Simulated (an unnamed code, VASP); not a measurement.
B: VASP beside the unnamed code

File POSCAR:

```
B
1.0
    1.4690632619     -2.6606745784      0.0000000000
    1.4690632619      2.6606745784      0.0000000000
    0.0000000000      0.0000000000      3.2669746183
B
4
Direct
    0.6561697910      0.3438302090      0.4092920219
    0.1561697910      0.8438302090      0.0907079781
    0.3438302090      0.6561697910      0.5907079781
    0.8438302090      0.1561697910      0.9092920219
```

File INCAR.step1:

```
SYSTEM = B
  PREC = Accurate
  ENCUT = 600
  ISMEAR = 0
  SIGMA = 0.1
  LREAL = .FALSE.
  LASPH = .TRUE.
  NELM = 100
  GGA = PE
  ALGO = Normal
  EDIFF = 1E-4
  LWAVE = .TRUE.
  LCHARG = .FALSE.
  KPAR = 4
```

Contents of INCAR.step2:

```
SYSTEM = B
  PREC = Accurate
  ENCUT = 600
  EDIFF = 1E-7
  ISMEAR = 0
  SIGMA = 0.1
  LREAL = .FALSE.
  LASPH = .TRUE.
  NELM = 100
  ALGO = Normal
  ISIF = 3
  LWAVE = .FALSE.
  LCHARG = .FALSE.
  METAGGA = R2SCAN
  LMIXTAU = .TRUE.
  IBRION = 2
  NSW = 100
  EDIFFG = -0.01
  ISTART = 1
  KPAR = 4
```

The input KPOINTS:

```
regular mesh
0
G
  18 18 14
  0 0 0
```

Input for the unnamed code:

```yaml
crystal:
  lattice:
    - [1.4690632619, -2.6606745784, 0.0]
    - [1.4690632619, 2.6606745784, 0.0]
    - [0.0, 0.0, 3.2669746183]
  atoms:
    - { symbol: B, position: [0.656169791, 0.343830209, 0.4092920219] }
    - { symbol: B, position: [0.156169791, 0.843830209, 0.0907079781] }
    - { symbol: B, position: [0.343830209, 0.656169791, 0.5907079781] }
    - { symbol: B, position: [0.843830209, 0.156169791, 0.9092920219] }
basis:
  ecutwfc: 500
kpoints:
  mp_grid: { grid: [18, 18, 14] }
hamiltonian:
  xc: r2scan
scf:
  occupations: { method: gaussian, width: 0.1 }
output:
  forces: true
  stress: true
  eigenvalues: true
relax:
  adjacent_minimum: "off"
  f_tol: 0.01
  max_steps: 80
  cell: { stress_tol: 0.05 }
```

Alike in both runs: task relaxation of cell and atoms; functional r2SCAN; k mesh 18 × 18 × 14; occupations gaussian, width 0.1 eV; no spin polarisation.

|  | VASP | unnamed code |
| --- | --- | --- |
| version | VASP 6.6.1 | unnamed code |
| potentials or method | VASP PAW PBE potentials, release 64 (B) | scalar-relativistic, plane waves, PAW |
| plane-wave cutoff (eV) | 600 | 500 |
| valence electrons in the cell | 12 | 12 |

The unnamed code gave:

```
gap on the k mesh at the Fermi level, each at its own relaxed structure (eV)  : none
relaxed volume (Å³/atom)                                                      : 6.38
relaxed length of the cell vector where the two differ most in proportion (Å) : 3.039
```

Estimate VASP's values.

gap on the k mesh at the Fermi level, each at its own relaxed structure (eV): none; relaxed volume (Å³/atom): 6.38; relaxed length of the cell vector where the two differ most in proportion (Å): 3.040.

VASP's potentials were made for PBE, not for r2SCAN. A gap of «none» marks a metal or a gap that the smearing closes.
